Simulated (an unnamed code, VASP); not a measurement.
## MnS in VASP and in the unnamed code

File INCAR:

```
  PREC = Accurate
  ENCUT = 520
  EDIFF = 1E-7
  ISMEAR = -5
  SIGMA = 0.05
  LREAL = F
  LASPH = T
  NELM = 150
  ALGO = Normal
  ISIF = 2
  LWAVE = F
  LCHARG = F
  ISPIN = 2
  MAGMOM = 4 0
  LORBIT = 11
  LMAXMIX = 4
  LDAU = T
  LDAUTYPE = 2
  LDAUL = 2 -1
  LDAUU = 1 0
  LDAUJ = 0 0
  LDAUPRINT = 1
  GGA = PS
  NBANDS = 20
```

File KPOINTS:

```
Automatic mesh
0
Gamma
  7 7 7
```

POSCAR

```
MnS
1.0
    0.0000000000      2.4734634191      2.4734634191
    2.4734634191      0.0000000000      2.4734634191
    2.4734634191      2.4734634191      0.0000000000
Mn S
1 1
Direct
    0.0081540000      0.0169460000     -0.0226040000
    0.7413430000      0.7378650000      0.7772190000
```

File input.yaml:

```yaml
crystal:
  lattice:
    - [0.0, 2.4734634191, 2.4734634191]
    - [2.4734634191, 0.0, 2.4734634191]
    - [2.4734634191, 2.4734634191, 0.0]
  atoms:
    - { symbol: Mn, position: [0.008154, 0.016946, -0.022604], spin: 4.0 }
    - { symbol: S, position: [0.741343, 0.737865, 0.777219] }
hamiltonian:
  xc: pbesol
  pseudopotentials: { kind: paw, source: jth, xc_functional: pbe }
  hubbard:
    sites: [{ species: Mn, l: d, u_eff: 1.0 }]
    projectors: all-electron-ortho-atomic
magnetization:
  spin_polarized: true
kpoints:
  mp_grid: { grid: [7, 7, 7] }
  band_path:
    path:
      - [[0.0, 0.0, 0.0], [0.5, 0.0, 0.5], [0.5, 0.25, 0.75], [0.375, 0.375, 0.75], [0.0, 0.0, 0.0], [0.5, 0.5, 0.5], [0.625, 0.25, 0.625], [0.5, 0.25, 0.75], [0.5, 0.5, 0.5], [0.375, 0.375, 0.75]]
      - [[0.625, 0.25, 0.625], [0.5, 0.0, 0.5]]
    npoints: 14
scf:
  occupations: { method: tetrahedron }
  n_extra_bands: 6
output:
  forces: true
  stress: true
  fatbands: true
```

Change from the starting cell: atoms moved at random, drawn with an rms of 0.1 Å.

Alike in both runs: functional PBEsol; k mesh 7 × 7 × 7; occupations tetrahedron; collinear spin; Hubbard terms Mn d U = 1.0 eV.

|  | VASP | unnamed code |
| --- | --- | --- |
| version | VASP 6.6.1 | unnamed code |
| potentials or method | VASP PAW PBE potentials, release 64 (Mn_pv, S) | JTH PAW |
| plane-wave cutoff (eV) | 520 | 1290 |
| valence electrons in the cell | 19 | 21 |
| task | single point | band structure |

```tsv
	VASP	unnamed code	unnamed code less VASP
gap on the k mesh at the Fermi level (eV)	none	none	-
pressure (GPa)	22.1	24.4	+2.23
traceless stress, the component that is largest in VASP (GPa)	-10.58	-10.84	-0.258
rms of the force components (eV/Å)	0.980	0.989	+0.0086
net moment per atom (μB)	1.56	1.62	+0.064
size of the moment on the site where the two differ most (μB)	2.96	2.70	-0.257
```

VASP's potentials were made for PBE, not for PBEsol. Site moments also hang on the region over which each program counts them. The programs project onto different local orbitals, so the same U acts differently, and such runs can settle in different states. Atom by atom the forces differ by 0.009 eV/Å (rms over components). A gap of «none» marks a metal or a gap that the smearing closes. VASP's potentials hold 19 valence electrons a cell and the unnamed code's 21, so a difference there can come from the potentials and not from the codes.

Noted on the unnamed code's run: the magnetic or orbital state may not be the lowest.

Cost of the runs:

|  | VASP | unnamed code |
| --- | --- | --- |
| wall time | not given | 74 s |
| run on | 1 core | 1 thread |
| processor | Intel Xeon 8259CL | AMD EPYC 9B45 (Zen 5) |
| launch command | `mpirun -np 1 vasp_std > vasp.out` | `dft run input.yaml --threads 1 --pin off --max-ram 2560MiB --backend cpu --events-out ev --progress --plain --runs-dir out` |

Each run was timed once on a shared host, so it is rough. A run may also have computed things that aren't shown. The unnamed code was a development build. These times show the scale of the cost.
